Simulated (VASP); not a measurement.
Sc:

```
CELL_PARAMETERS angstrom
3.30900 0.00000 0.00000
-1.65450 2.86568 0.00000
0.00000 0.00000 5.27330
ATOMIC_POSITIONS crystal
Sc 0.33333 0.66667 0.25000
Sc 0.66667 0.33333 0.75000
```

* Program: VASP 6.6.1
* Task: relaxation of cell and atoms
* Functional: PBEsol
* Potentials or basis: VASP PAW PBE potentials, release 64 (Sc_sv)
* Cutoff: 600 eV
* k mesh: 8 × 8 × 4
* Occupations: fermi-dirac, width 0.02 eV
* Spin: no spin polarisation

At the start: pressure -2.9 GPa; volume 25.00 Å³/atom.

Problem. How do energy, volume and symmetry change on relaxing?

Solution. Over 13 steps the energy falls by 16.1 meV/atom and the volume is 23.61 Å³/atom (-5.6 %); space group P6_3/mmc (No. 194, to 0.1 Å) before and after.

Step by step:
```csv
step,energy change (eV),largest force (eV/Å),pressure (GPa),volume (Å³)
1,0.0000,0.0000,-2.93,50.00
2,-0.0285,0.0000,0.68,46.77
3,-0.0292,0.0000,0.21,47.17
4,-0.0292,0.0000,0.16,47.22
5,-0.0309,0.0000,-0.01,47.30
6,-0.0319,0.0000,-0.27,47.44
7,-0.0320,0.0000,-0.20,47.40
8,-0.0320,0.0000,-0.21,47.41
9,-0.0320,0.0000,-0.23,47.41
10,-0.0321,0.0000,0.10,47.15
11,-0.0321,0.0000,-0.04,47.26
12,-0.0321,0.0000,-0.04,47.25
13,-0.0321,0.0000,-0.01,47.22
```

Final structure:
```xyz
2
Lattice="3.2851 0.0000 0.0000 -1.6425 2.8450 0.0000 0.0000 0.0000 5.0526" Properties=species:S:1:pos:R:3 pbc="T T T"
Sc    0.0000    1.8966    1.2631
Sc    1.6425    0.9483    3.7894
```

Caveat: the PAW data sets were made with another functional, which shifts forces and pressure a little.

Time and hardware: the PBEsol cell relaxation behind this (2 atoms in its input) took 6.4 min (wall time) on one MPI rank of Intel Xeon 8259CL. The command was `mpirun -np 1 vasp_std > vasp.out`. The host was shared, so the time is rough.
